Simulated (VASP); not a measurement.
# W in VASP: single point with PBE+D3(BJ)

Aim: the single point of W with PBE+D3(BJ).

Program: VASP 6.6.1. These are calculated values, not measurements. Logs are shortened: lines on timing, memory, paths and dates and some standing lists are left out, and cuts for length are marked.

### 1 The cell of the first run

The cell holds a slab with vacuum, 16 atoms: a = 6.319 Å, b = 6.319 Å, c = 23.416 Å, α = 90.00°, β = 90.00°, γ = 90.00°.

### 2 Single point, PBE+D3(BJ)

INCAR

```
  PREC = Accurate
  ENCUT = 400
  EDIFF = 1E-6
  ISMEAR = 0
  SIGMA = 0.1
  LREAL = F
  LASPH = T
  NELM = 120
  ALGO = Normal
  ISIF = 2
  LWAVE = F
  LCHARG = F
  LDIPOL = T
  IDIPOL = 3
  DIPOL = 0.5 0.5 0.443
  GGA = PE
  IVDW = 12
  NBANDS = 126
  GGA_COMPAT = F
  NELMDL = -8
```

KPOINTS

```
regular mesh
0
Gamma
  3 3 1
```

POSCAR

```
W
1.0
    6.3187499324      0.0000000000      0.0000000000
    0.0000000000      6.3187499324      0.0000000000
    0.0000000000      0.0000000000     23.4162624493
W
16
Direct
    0.2500000000      0.7500000000      0.3416429081
    0.2500000000      0.2500000000      0.3416429081
    0.7500000000      0.7500000000      0.3416429081
    0.7500000000      0.2500000000      0.3416429081
    0.5000000000      0.5000000000      0.4091040363
    0.5000000000      0.0000000000      0.4091040363
    0.0000000000      0.5000000000      0.4091040363
    0.0000000000      0.0000000000      0.4091040363
    0.7534645670      0.2502966144      0.4774875263
    0.7438398158      0.7434535045      0.4784095243
    0.2452458057      0.2463139619      0.4770399592
    0.2554964029      0.7532400516      0.4787591314
   -0.0199040645     -0.0171473455      0.5466766013
    0.0201782631      0.5392540824      0.5412463267
    0.5223273386      0.0336601545      0.5421839126
    0.4770026719      0.4584258142      0.5434051982
```

Potentials or basis: VASP PAW PBE potentials, release 64 (W_sv).

The run is started by

```bash
cat potpaw_PBE.64/W_sv/POTCAR > POTCAR
mpirun -np 1 vasp_std > vasp.out
```

OUTCAR:

```text
PREC = Accurate
   ENCUT = 400
   EDIFF = 1E-6
   ISMEAR = 0
   LREAL = F
   LASPH = T
   NELM = 120
   ISIF = 2
   GGA = PE
   IVDW = 12
   NELMDL = -8
 IVDW          = 12

 ion  position               nearest neighbor table
   1  0.250  0.750  0.342-   5 2.74   6 2.74   7 2.74   8 2.74   2 3.16   3 3.16   2 3.16   3 3.16
                            12 3.21
   2  0.250  0.250  0.342-   5 2.74   6 2.74   7 2.74   8 2.74   1 3.16   4 3.16   1 3.16   4 3.16
                            11 3.17
   3  0.750  0.750  0.342-   5 2.74   6 2.74   7 2.74   8 2.74   1 3.16   4 3.16   4 3.16   1 3.16
                            10 3.20
   4  0.750  0.250  0.342-   5 2.74   6 2.74   7 2.74   8 2.74   2 3.16   3 3.16   3 3.16   2 3.16
                             9 3.18
   5  0.500  0.500  0.409-  10 2.72   2 2.74   3 2.74   4 2.74   1 2.74  12 2.76   9 2.76  11 2.77
                            16 3.16   7 3.16   6 3.16   6 3.16   7 3.16
   6  0.500  0.000  0.409-  12 2.73   2 2.74   3 2.74   4 2.74   1 2.74  11 2.75   9 2.76  10 2.76
                            15 3.13   8 3.16   5 3.16   5 3.16   8 3.16
   7  0.000  0.500  0.409-   9 2.74   2 2.74   3 2.74   4 2.74   1 2.74  11 2.74  10 2.76  12 2.80
                            14 3.11   8 3.16   5 3.16   8 3.16   5 3.16
   8  0.000  0.000  0.409-  11 2.71   2 2.74   3 2.74   4 2.74   1 2.74   9 2.74  12 2.77  10 2.81
                             6 3.16   7 3.16   7 3.16   6 3.16  13 3.23
   9  0.753  0.250  0.477-  15 2.51  16 2.68   7 2.74   8 2.74  13 2.74   5 2.76   6 2.76  14 2.90
                            11 3.11  10 3.12   4 3.18  10 3.20  11 3.21
  10  0.744  0.743  0.478-  14 2.62  13 2.66   5 2.72  15 2.75   7 2.76   6 2.76   8 2.81  16 2.90
                            12 3.09   9 3.12   3 3.20   9 3.20  12 3.23
  11  0.245  0.246  0.477-  16 2.52  15 2.68   8 2.71   7 2.74   6 2.75   5 2.77  14 2.78  13 2.87
                             9 3.11  12 3.12   2 3.17  12 3.20   9 3.21
  12  0.255  0.753  0.479-  14 2.49   6 2.73   5 2.76  13 2.77   8 2.77  16 2.78   7 2.80  15 2.86
                            10 3.09  11 3.12  11 3.20   1 3.21  10 3.23
  13  0.980  0.983  0.547-  10 2.66   9 2.74  12 2.77  14 2.82  11 2.87  15 2.91   8 3.23  15 3.44

  14  0.020  0.539  0.541-  12 2.49  10 2.62  11 2.78  13 2.82   9 2.90  16 2.93   7 3.11  16 3.47

  15  0.522  0.034  0.542-   9 2.51  11 2.68  16 2.70  10 2.75  12 2.86  13 2.91   6 3.13  13 3.44

  16  0.477  0.458  0.543-  11 2.52   9 2.68  15 2.70  12 2.78  10 2.90  14 2.93   5 3.16  14 3.47

  LATTYP: Found a simple tetragonal cell.
 ALAT       =     6.3187499324
 C/A-ratio  =     3.7058378160

  Lattice vectors:

 A1 = (   6.3187499324,   0.0000000000,   0.0000000000)
 A2 = (   0.0000000000,   6.3187499324,   0.0000000000)
 A3 = (   0.0000000000,   0.0000000000,  23.4162624493)

Analysis of symmetry for initial positions (statically):
=====================================================================
 Subroutine PRICEL returns:
 Original cell was already a primitive cell.

 Routine SETGRP: Setting up the symmetry group for a
 simple tetragonal supercell.

 Subroutine GETGRP returns: Found  1 space group operations
 (whereof  1 operations were pure point group operations)
 out of a pool of 16 trial point group operations.

The static configuration has the point symmetry C_1 .

Analysis of symmetry for dynamics (positions and initial velocities):
=====================================================================
 Subroutine PRICEL returns:
 Original cell was already a primitive cell.

 Routine SETGRP: Setting up the symmetry group for a
 simple tetragonal supercell.

 Subroutine GETGRP returns: Found  1 space group operations
 (whereof  1 operations were pure point group operations)
 out of a pool of 16 trial point group operations.

The dynamic configuration has the point symmetry C_1 .

 Subroutine INISYM returns: Found  1 space group operations
 (whereof  1 operations are pure point group operations),
 and found     1 'primitive' translations

----------------------------------------------------------------------------------------

                                     Primitive cell

  volume of cell :     934.9318

  direct lattice vectors                    reciprocal lattice vectors
     6.318749932  0.000000000  0.000000000     0.158259151  0.000000000  0.000000000
     0.000000000  6.318749932  0.000000000     0.000000000  0.158259151  0.000000000
     0.000000000  0.000000000 23.416262449     0.000000000  0.000000000  0.042705364

  length of vectors
     6.318749932  6.318749932 23.416262449     0.158259151  0.158259151  0.042705364

  position of ions in fractional coordinates (direct lattice)
     0.250000000  0.750000000  0.341642908
     0.250000000  0.250000000  0.341642908
     0.750000000  0.750000000  0.341642908
     0.750000000  0.250000000  0.341642908
     0.500000000  0.500000000  0.409104036
     0.500000000  0.000000000  0.409104036
[... 8 lines left out ...]
     0.522327339  0.033660154  0.542183913
     0.477002672  0.458425814  0.543405198

  ion indices of the primitive-cell ions
   primitive index   ion index
                 1           1
                 2           2
                 3           3
                 4           4
                 5           5
                 6           6
[... 8 lines left out ...]
                15          15
                16          16

----------------------------------------------------------------------------------------

 KPOINTS: regular mesh

Automatic generation of k-mesh.
 Grid dimensions read from file:
 generate k-points for:    3    3    1

 Generating k-lattice:

  Cartesian coordinates                     Fractional coordinates (reciprocal lattice)
     0.052753050  0.000000000  0.000000000     0.333333333  0.000000000  0.000000000
     0.000000000  0.052753050  0.000000000     0.000000000  0.333333333  0.000000000
     0.000000000  0.000000000  0.042705364     0.000000000  0.000000000  1.000000000

  Length of vectors
     0.052753050  0.052753050  0.042705364

  Shift w.r.t. Gamma in fractional coordinates (k-lattice)
     0.000000000  0.000000000  0.000000000

 Subroutine IBZKPT returns following result:
 ===========================================

 Found      5 irreducible k-points:

 Following reciprocal coordinates:
            Coordinates               Weight
  0.000000  0.000000  0.000000      1.000000
  0.333333  0.000000  0.000000      2.000000
  0.000000  0.333333  0.000000      2.000000
  0.333333  0.333333  0.000000      2.000000
 -0.333333  0.333333  0.000000      2.000000
   k-points           NKPTS =      5   k-points in BZ     NKDIM =      5   number of bands    NBANDS=    126
   number of dos      NEDOS =    301   number of ions     NIONS =     16
   total plane-waves  NPLWV = 282240
   dimension x,y,z NGX =    42 NGY =   42 NGZ =  160
   dimension x,y,z NGXF=    84 NGYF=   84 NGZF=  320
   ions per type =              16
   NGX,Y,Z   is equivalent  to a cutoff of  11.05, 11.05, 11.36 a.u.
   NGXF,Y,Z  is equivalent  to a cutoff of  22.10, 22.10, 22.72 a.u.
 SYSTEM =  unknown system
   PREC   = accura    normal or accurate (medium, high low for compatibility)
   ISTART =      0    job   : 0-new  1-cont  2-samecut
   ICHARG =      2    charge: 1-file 2-atom 10-const
   ISPIN  =      1    spin polarized calculation?
   LNONCOLLINEAR =      F non collinear calculations
   LSORBIT =      F    spin-orbit coupling
   LASPH  =      T    aspherical Exc in radial PAW
   ENCUT  =  400.0 eV  29.40 Ry    5.42 a.u.  10.30 10.30 38.19*2*pi/ulx,y,z
   NELM   =    120;   NELMIN=  2; NELMDL= -8     # of ELM steps
   EDIFF  = 0.1E-05   stopping-criterion for ELM
   LREAL  =      F    real-space projection
[... 7 lines left out ...]
   TEBEG  =    0.0;   TEEND  =   0.0 temperature during run
   PSTRESS=    0.0 pullay stress
   NELECT =     224.0000    total number of electrons
   NUPDOWN=      -1.0000    fix difference up-down
   EMIN   =  10.00;   EMAX   =-10.00  energy-range for DOS
   EFERMI =   0.00;   METHOD = LEGACY
   ISMEAR =     0;   SIGMA  =   0.10  broadening in eV -4-tet -1-fermi 0-gaus
   EFERMI_NEDOS =   21; number of points for ismear=-14 and -15
   IALGO  =     38    algorithm
   IMIX   =      4    mixing-type and parameters
     AMIX     =   0.40;   BMIX     =  1.00
     AMIX_MAG =   1.60;   BMIX_MAG =  1.00
  volume/ion in A,a.u.               =      58.43       394.33
  Fermi-wavevector in a.u.,A,eV,Ry     =   1.016789  1.921453 14.066519  1.033860
  Thomas-Fermi vector in A             =   2.150153
   LORBIT       =      0    0 simple, 1 ext, 2 COOP (PROOUT), +10 PAW based schemes
   GGA     = PE    functional components
   LHFCALC =     F    Hartree Fock is set to
   AEXX    =    0.0000 exact exchange contribution
   IVDW    =    12    specifies the selected vdW correction
   LEPSILON=     F    determine dielectric tensor
   LRPA    =     F    only Hartree local field effects (RPA)
 non-spin polarized calculation
 Gauss-broadening in eV      SIGMA  =   0.10
  energy-cutoff  :      400.00
  volume of cell :      934.93
 maximum number of plane-waves:     17017
 NGX is ok and might be reduce to    42

 dipolmoment           0.000000      0.000000     -0.021904 electrons x Angstroem

 number of electron     223.9999990 magnetization

 dipolmoment           0.000000      0.000000      0.030898 electrons x Angstroem

 Free energy of the ion-electron system (eV)
  ---------------------------------------------------
  ext. energy  EPLUGINS =         0.00000000
  ---------------------------------------------------
  free energy    TOTEN  =      -186.60909014 eV

  energy without entropy =     -186.52571009  energy(sigma->0) =     -186.56740011

 E-fermi :   0.0546     XC(G=0):  -4.7462

 val. band max:        0.0018629030   @ k =   0.0000   0.3333   0.0000
 cond. band min:       0.0587025859   @ k =   0.3333   0.0000   0.0000
 fundamental gap:      0.0568396829
 Fermi energy:         0.0546273072

 k-point     1 :       0.0000    0.0000    0.0000
  band No.  band energies     occupation
      1     -73.9457      2.00000
      2     -73.9024      2.00000
      3     -73.8665      2.00000
      4     -73.8440      2.00000
      5     -73.8335      2.00000
      6     -73.8316      2.00000
[... 116 lines left out ...]
    123       1.5972      0.00000
    124       1.6948      0.00000

 k-point     2 :       0.3333    0.0000    0.0000
  band No.  band energies     occupation
      1     -73.9395      2.00000
      2     -73.8987      2.00000
      3     -73.8695      2.00000
      4     -73.8534      2.00000
      5     -73.8419      2.00000
      6     -73.8315      2.00000
[... 116 lines left out ...]
    123       1.3866      0.00000
    124       1.5254      0.00000

 k-point     3 :       0.0000    0.3333    0.0000
  band No.  band energies     occupation
      1     -73.9395      2.00000
      2     -73.8998      2.00000
      3     -73.8700      2.00000
      4     -73.8541      2.00000
      5     -73.8391      2.00000
      6     -73.8310      2.00000
[... 116 lines left out ...]
    123       1.4532      0.00000
    124       1.5288      0.00000

 k-point     4 :       0.3333    0.3333    0.0000
  band No.  band energies     occupation
      1     -73.9365      2.00000
      2     -73.8923      2.00000
      3     -73.8654      2.00000
      4     -73.8555      2.00000
      5     -73.8488      2.00000
      6     -73.8380      2.00000
[... 116 lines left out ...]
    123       1.3230      0.00000
    124       1.5222      0.00000

 k-point     5 :      -0.3333    0.3333    0.0000
  band No.  band energies     occupation
      1     -73.9361      2.00000
      2     -73.8934      2.00000
      3     -73.8670      2.00000
      4     -73.8541      2.00000
      5     -73.8453      2.00000
      6     -73.8400      2.00000
[... 116 lines left out ...]
    123       1.3639      0.00000
    124       1.4655      0.00000
 [bands above 124 left out]

------------------------ aborting loop because EDIFF is reached ----------------------------------------

 vacuum level on the upper side and lower side of the slab       (xc-potential included)         0.064        -0.073

 Edisp (eV)   -6.67430

 E8    (eV) :    -3.5811

  FORCE on cell =-STRESS in cart. coord.  units (eV):
  Direction    XX          YY          ZZ          XY          YZ          ZX
  --------------------------------------------------------------------------------------
  -------------------------------------------------------------------------------------
  Total     -28.77561   -26.49523   -14.21829     1.69464    -0.90914    -0.43646
  in kB     -49.31229   -45.40445   -24.36564     2.90407    -1.55798    -0.74796
  external pressure =      -39.69 kB  Pullay stress =        0.00 kB

 VOLUME and BASIS-vectors are now :
 -----------------------------------------------------------------------------
  energy-cutoff  :      400.00
  volume of cell :      934.93
      direct lattice vectors                 reciprocal lattice vectors
     6.318749932  0.000000000  0.000000000     0.158259151  0.000000000  0.000000000
     0.000000000  6.318749932  0.000000000     0.000000000  0.158259151  0.000000000
     0.000000000  0.000000000 23.416262449     0.000000000  0.000000000  0.042705364

 POSITION                                       TOTAL-FORCE (eV/Angst)
 -----------------------------------------------------------------------------------
      1.57969      4.73906      8.00000         0.134387      0.045184      1.792211
      1.57969      1.57969      8.00000        -0.095389     -0.041684      1.673418
      4.73906      4.73906      8.00000        -0.120902     -0.100537      1.808717
      4.73906      1.57969      8.00000         0.104729      0.055470      1.751317
      3.15937      3.15937      9.57969        -0.124331     -0.130849     -1.766740
      3.15937      0.00000      9.57969         0.155147      0.031804     -1.689475
[... 8 lines left out ...]
      3.30046      0.21269     12.69592         0.389982     -0.226851      0.090265
      3.01406      2.89668     12.72452        -0.240948      0.397674     -0.458476
 -----------------------------------------------------------------------------------
    total drift:                                0.000310      0.000367     -0.000261

  FREE ENERGIE OF THE ION-ELECTRON SYSTEM (eV)
  ---------------------------------------------------
  free  energy   TOTEN  =      -193.2833895273 eV

  energy  without entropy=     -193.2000094757  energy(sigma->0) =     -193.24169950

 vacuum level on the upper side and lower side of the slab         4.389         4.249
```

Run time: 33 min. Hardware: 1 thread of Oxide Virtual Turin-like, shared host; peak memory 0.66 GiB.

What came out:

```
Free energy                : -193.2834 eV
Largest force              : 1.816 eV/Å
Dispersion energy per atom : -0.417 eV
```

Forces on the atoms (eV/Å):
```
W    0.134  0.045  1.792
W   -0.095 -0.042  1.673
W   -0.121 -0.101  1.809
W    0.105  0.055  1.751
W   -0.124 -0.131 -1.767
W    0.155  0.032 -1.689
W    0.090  0.296 -1.647
W   -0.177 -0.318 -1.672
W    0.226  0.130  0.277
W    0.394  0.564  0.458
W   -0.213  0.009  0.498
W   -0.117  0.241  0.019
W   -0.587 -0.800 -1.479
W    0.181 -0.152  0.344
W    0.390 -0.227  0.090
W   -0.241  0.398 -0.458
```

Caveat: spin-orbit coupling is left out, which moves the levels of the heavy elements.
